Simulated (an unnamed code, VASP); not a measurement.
**Two plane-wave programs on Al36H**

INCAR

```
SYSTEM = Al36H
ALGO = Normal ; DIPOL = 0.5 0.5 0.379
EDIFF = 1E-7 ; ENCUT = 520
GGA = PE ; IDIPOL = 3
ISIF = 2 ; ISMEAR = 0
IVDW = 12 ; LASPH = .True.
LCHARG = .False. ; LDIPOL = .True.
LREAL = Auto ; LWAVE = .False.
NBANDS = 78 ; NELM = 80
PREC = Accurate ; SIGMA = 0.1
```

File KPOINTS:

```
k-points
0
Gamma
  6 6 1
  0 0 0
```

The input POSCAR:

```
Al36H
1.0
    5.6288445221      0.0000000000      0.0000000000
   -2.8144222610      4.8747223501      0.0000000000
    0.0000000000      0.0000000000     35.8073562139
Al H
36 1
Direct
    0.1666666667      0.3333333333      0.1117088895
    0.1666666667      0.8333333333      0.1117088895
    0.6666666667      0.3333333333      0.1117088895
    0.6666666667      0.8333333333      0.1117088895
    0.0000000000      0.0000000000      0.1762280837
    0.0000000000      0.5000000000      0.1762280837
    0.5000000000      0.0000000000      0.1762280837
    0.5000000000      0.5000000000      0.1762280837
    0.3333333333      0.1666666667      0.2407472780
    0.3333333333      0.6666666667      0.2407472780
    0.8333333333      0.1666666667      0.2407472780
    0.8333333333      0.6666666667      0.2407472780
    0.0000000000      0.0000000000      0.3052664723
    0.0000000000      0.5000000000      0.3052664723
    0.5000000000      0.0000000000      0.3052664723
    0.5000000000      0.5000000000      0.3052664723
    0.1666666667      0.3333333333      0.3692823671
    0.1666666667      0.8333333333      0.3692823671
    0.6666666667      0.3333333333      0.3692823671
    0.6666666667      0.8333333333      0.3692823671
    0.0000000000      0.0000000000      0.4332765596
    0.0000000000      0.5000000000      0.4332765596
    0.5000000000      0.0000000000      0.4332765596
    0.5000000000      0.5000000000      0.4332765596
    0.3333333333      0.1666666667      0.4981718464
    0.3333333333      0.6666666667      0.4981718464
    0.8333333333      0.1666666667      0.4981718464
    0.8333333333      0.6666666667      0.4981718464
    0.0000000000      0.0000000000      0.5626837009
    0.0000000000      0.5000000000      0.5626837009
    0.5000000000      0.0000000000      0.5626837009
    0.5000000000      0.5000000000      0.5626837009
    0.1666666667      0.3333333333      0.6285679423
    0.1666666667      0.8333333333      0.6285679423
    0.6666666667      0.3333333333      0.6285679423
    0.6666666667      0.8333333333      0.6285679423
    0.1666666667      0.3333333333      0.7207277762
```

Input for the unnamed code:

```yaml
crystal:
  lattice:
    - [5.6288445221, 0.0, 0.0]
    - [-2.814422261, 4.8747223501, 0.0]
    - [0.0, 0.0, 35.8073562139]
  atoms:
    - { symbol: Al, position: [0.1666666667, 0.3333333333, 0.1117088895] }
    - { symbol: Al, position: [0.1666666667, 0.8333333333, 0.1117088895] }
    - { symbol: Al, position: [0.6666666667, 0.3333333333, 0.1117088895] }
    - { symbol: Al, position: [0.6666666667, 0.8333333333, 0.1117088895] }
    - { symbol: Al, position: [0.0, 0.0, 0.1762280837] }
    - { symbol: Al, position: [0.0, 0.5, 0.1762280837] }
    - { symbol: Al, position: [0.5, 0.0, 0.1762280837] }
    - { symbol: Al, position: [0.5, 0.5, 0.1762280837] }
    - { symbol: Al, position: [0.3333333333, 0.1666666667, 0.240747278] }
    - { symbol: Al, position: [0.3333333333, 0.6666666667, 0.240747278] }
    - { symbol: Al, position: [0.8333333333, 0.1666666667, 0.240747278] }
    - { symbol: Al, position: [0.8333333333, 0.6666666667, 0.240747278] }
    - { symbol: Al, position: [0.0, 0.0, 0.3052664723] }
    - { symbol: Al, position: [0.0, 0.5, 0.3052664723] }
    - { symbol: Al, position: [0.5, 0.0, 0.3052664723] }
    - { symbol: Al, position: [0.5, 0.5, 0.3052664723] }
    - { symbol: Al, position: [0.1666666667, 0.3333333333, 0.3692823671] }
    - { symbol: Al, position: [0.1666666667, 0.8333333333, 0.3692823671] }
    - { symbol: Al, position: [0.6666666667, 0.3333333333, 0.3692823671] }
    - { symbol: Al, position: [0.6666666667, 0.8333333333, 0.3692823671] }
    - { symbol: Al, position: [0.0, 0.0, 0.4332765596] }
    - { symbol: Al, position: [0.0, 0.5, 0.4332765596] }
    - { symbol: Al, position: [0.5, 0.0, 0.4332765596] }
    - { symbol: Al, position: [0.5, 0.5, 0.4332765596] }
    - { symbol: Al, position: [0.3333333333, 0.1666666667, 0.4981718464] }
    - { symbol: Al, position: [0.3333333333, 0.6666666667, 0.4981718464] }
    - { symbol: Al, position: [0.8333333333, 0.1666666667, 0.4981718464] }
    - { symbol: Al, position: [0.8333333333, 0.6666666667, 0.4981718464] }
    - { symbol: Al, position: [0.0, 0.0, 0.5626837009] }
    - { symbol: Al, position: [0.0, 0.5, 0.5626837009] }
    - { symbol: Al, position: [0.5, 0.0, 0.5626837009] }
    - { symbol: Al, position: [0.5, 0.5, 0.5626837009] }
    - { symbol: Al, position: [0.1666666667, 0.3333333333, 0.6285679423] }
    - { symbol: Al, position: [0.1666666667, 0.8333333333, 0.6285679423] }
    - { symbol: Al, position: [0.6666666667, 0.3333333333, 0.6285679423] }
    - { symbol: Al, position: [0.6666666667, 0.8333333333, 0.6285679423] }
    - { symbol: H, position: [0.1666666667, 0.3333333333, 0.7207277762] }
basis:
  ecutwfc: 420
kpoints:
  mp_grid: { grid: [6, 6, 1] }
hamiltonian:
  xc: pbe
  pseudopotentials: { kind: paw, paw: { folder: soft_1 } }
  dispersion: d3bj
scf:
  occupations: { method: gaussian, width: 0.1 }
output:
  forces: true
  eigenvalues: true
  write_density: true
  write_potential: true
  elf: true
  volumetric_format: npy
efield:
  axis: 3
  dipole_correction: true
  ramp_width: 0.04
```

Alike in both runs: task single point; functional PBE; dispersion D3(BJ); k mesh 6 × 6 × 1; occupations gaussian, width 0.1 eV; no spin polarisation.

|  | VASP | unnamed code |
| --- | --- | --- |
| version | VASP 6.6.1 | unnamed code |
| potentials or method | VASP PAW PBE potentials, release 64 (Al, H) | scalar-relativistic, plane waves, PAW |
| plane-wave cutoff (eV) | 520 | 420 |
| valence electrons in the cell | 109 | 109 |

|  | VASP | unnamed code | unnamed code less VASP |
| --- | --- | --- | --- |
| gap on the k mesh at the Fermi level (eV) | none | none | - |
| rms of the force components (eV/Å) | 0.105 | 0.105 | +0.0003 |

Atom by atom the forces differ by 0.001 eV/Å (rms over components). A gap of «none» marks a metal or a gap that the smearing closes. The unnamed code's warnings: xc potential rough in thin density.

How long it took:

|  | unnamed code | VASP |
| --- | --- | --- |
| wall time | 36 s | not given |
| run on | 2 threads | 1 core |
| processor | Intel Xeon Platinum 8488C (Sapphire Rapids) | Intel Xeon Platinum 8124M (Skylake/Cascade Lake) |
| launch command | `dft run input.yaml --threads 2 --pin off --max-ram 6144MiB --backend cpu --events-out ev --progress --plain --runs-dir out` | `mpirun -np 1 vasp_std > vasp.out` |

Each run was timed once on a shared host, so it is rough. A run may also have computed things that aren't shown. The unnamed code was a development build.
